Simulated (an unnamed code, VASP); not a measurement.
# One calculation of In6O, two programs

```xyz
7
Lattice="7.0183 0.0000 0.0000 0.0000 7.0183 0.0000 0.0000 0.0000 7.0183" Properties=species:S:1:pos:R:3 pbc="T T T"
In    0.0000    0.0000    4.8797
In    0.0000    0.0000    2.1386
In    0.0000    4.8797    0.0000
In    0.0000    2.1386    0.0000
In    2.1386    0.0000    0.0000
In    4.8797    0.0000    0.0000
O     3.5092    3.5092    3.5092
```

Change from the starting cell: species swapped into the CeB6 type (Pm-3m, No. 221).

Alike in both runs: functional PBE; k mesh 3 × 3 × 3; occupations gaussian, width 0.2 eV; no spin polarisation.

The unnamed code relaxed the structure, and its values are those at the end. VASP's run is a single point on that final structure, the one shown.

```csv
,VASP,unnamed code
version,VASP 6.6.1,unnamed code
potentials or method,"VASP PAW PBE potentials, release 64 (In_d, O), cutoff 600 eV","scalar-relativistic, plane waves, PAW"
valence electrons in the cell,84,84
```

VASP gave:

```
gap on the k mesh at the Fermi level (eV) : none
pressure (GPa)                            : 0.6
rms of the force components (eV/Å)        : 0.010
```

Question: Which values does the unnamed code return?

Answer: gap on the k mesh at the Fermi level (eV): none; pressure (GPa): 0.6; rms of the force components (eV/Å): 0.009.

A gap of «none» marks a metal or a gap that the smearing closes. The functional is the same, so the differences come from potentials, cutoffs and numerics.

Time and hardware:

- unnamed code: 25 s of wall time on 1 thread of an Intel Xeon 6975P-C (Granite Rapids), started by `dft run input.yaml --threads 1 --pin off --max-ram 2560MiB --backend cpu --events-out ev --progress --plain --runs-dir out`.

Each time is that of a single run on a host shared with other jobs, which can slow it. The unnamed code's time covers its whole relaxation, of 11 steps. The unnamed code was a development build.
